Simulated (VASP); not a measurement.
## BaTiO3: single point with HSE06

BaTiO3:

```xyz
5
Lattice="3.9142 0.0000 0.0000 0.0000 3.9142 0.0000 0.0000 0.0000 4.0555" Properties=species:S:1:pos:R:3 pbc="T T T"
Ba    0.0000    0.0000    0.0000
Ti    1.9571    1.9571    2.0278
O     1.9571    1.9571    0.0000
O     1.9571    0.0000    2.0278
O     0.0000    1.9571    2.0278
```

This cell differs from its parent crystal: epitaxial xy strain -2.0%.

| Quantity | Value |
| --- | --- |
| Program | VASP 6.6.1 |
| Task | single point |
| Functional | HSE06 |
| Potentials or basis | VASP PAW PBE potentials, release 64 (Ba_sv, Ti_sv, O) |
| Cutoff | 520 eV |
| k mesh | 4 × 4 × 4 |
| Occupations | gaussian, width 0.01 eV |
| Spin | no spin polarisation |
| Dipole correction | no |
| Grid for exact exchange (PRECFOCK) | Fast |
| Further INCAR settings | ALGO = Normal; EDIFF = 1e-06; NBANDS = 28 |
| Share of exact exchange | 0.25 |
| Screening parameter | 0.2079 1/Å |

```
Pressure               : 4.6 GPa
Band gap on the k mesh : 3.14 eV (least direct gap 3.27 eV)
```

Stress tensor (GPa, compression positive):
```
 7.09  0.00  0.00
 0.00  7.09  0.00
 0.00  0.00 -0.48
```

Levels at points of the mesh, in eV from the valence-band top:
```csv
k point,band 18,band 19,band 20,band 21,band 22,band 23
"(0.00, 0.00, 0.00)",-0.15,-0.13,-0.13,3.14,3.14,3.20
"(0.50, 0.00, 0.00)",-2.10,-0.87,-0.77,3.35,5.30,5.31
"(0.50, 0.50, 0.00)",-0.72,-0.72,-0.07,5.33,5.33,5.88
"(0.00, 0.00, 0.50)",-1.72,-0.79,-0.79,3.36,4.96,4.96
"(0.50, 0.00, 0.50)",-1.06,-1.06,-0.20,4.98,5.32,5.69
"(0.50, 0.50, 0.50)",-0.06,-0.06,0.00,5.99,5.99,6.16
```

Wall time 16 min on 4 MPI ranks on Oxide Virtual Turin-like Processor (shared host), peak memory 0.28 GiB a rank.

Caveat: the cell differs from its parent crystal (epitaxial xy strain -2.0%); the stress differs along the axes, from -0 to 7 GPa; the PAW data sets were made with another functional, which shifts forces and pressure a little; spin-orbit coupling is left out, which moves the levels of the heavy elements. A k mesh can miss the band edges.
